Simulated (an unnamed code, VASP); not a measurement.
## Two plane-wave programs on Co

```xyz
2
Lattice="2.4274 0.0000 0.0000 -1.2137 2.1022 0.0000 0.0000 0.0000 3.9230" Properties=species:S:1:pos:R:3 pbc="T T T"
Co    0.0000    1.4014    0.9808
Co    1.2137    0.7007    2.9423
```

Alike in both runs: task single point; functional LDA; k mesh 21 × 21 × 12; occupations fermi-dirac, width 0.05 eV; collinear spin.

|  | VASP | unnamed code |
| --- | --- | --- |
| version | VASP 6.6.1 | unnamed code |
| potentials or method | VASP PAW LDA potentials, release 64 (Co) | plane waves (420 eV) with PAW, scalar-relativistic |
| plane-wave cutoff (eV) | 520 | 420 |
| valence electrons in the cell | 18 | 34 |

```csv
,VASP,unnamed code,unnamed code less VASP
pressure (GPa),-1.0,0.1,+1.14
"traceless stress, the component that is largest in VASP (GPa)",-0.64,-0.43,+0.208
net moment per atom (μB),1.49,1.52,+0.024
size of the moment on the site where the two differ most (μB),1.49,1.56,+0.076
```

The unnamed code warns that its potentials were made for another functional, while VASP's fit it. LDA's correlation is that of Perdew and Zunger in VASP and of Perdew and Wang (1992) in the unnamed code. Site moments also hang on the region over which each program counts them. VASP's potentials hold 18 valence electrons a cell and the unnamed code's 34, so a difference there can come from the potentials and not from the codes.

Time and hardware:

|  | VASP | unnamed code |
| --- | --- | --- |
| wall time | not given | 12 s |
| run on | 1 core | 2 threads |
| processor | Intel Xeon 6975P-C (Granite Rapids) | Arm Neoverse V1 |
| launch command | `mpirun -np 1 vasp_std > vasp.out` | `dft run input.yaml --threads 2 --pin off --max-ram 5120MiB --backend cpu --events-out ev --progress --plain --runs-dir out` |

Each run was timed once on a host shared with other jobs, which can slow it. A run may also have computed things that aren't shown. The unnamed code was a development build.
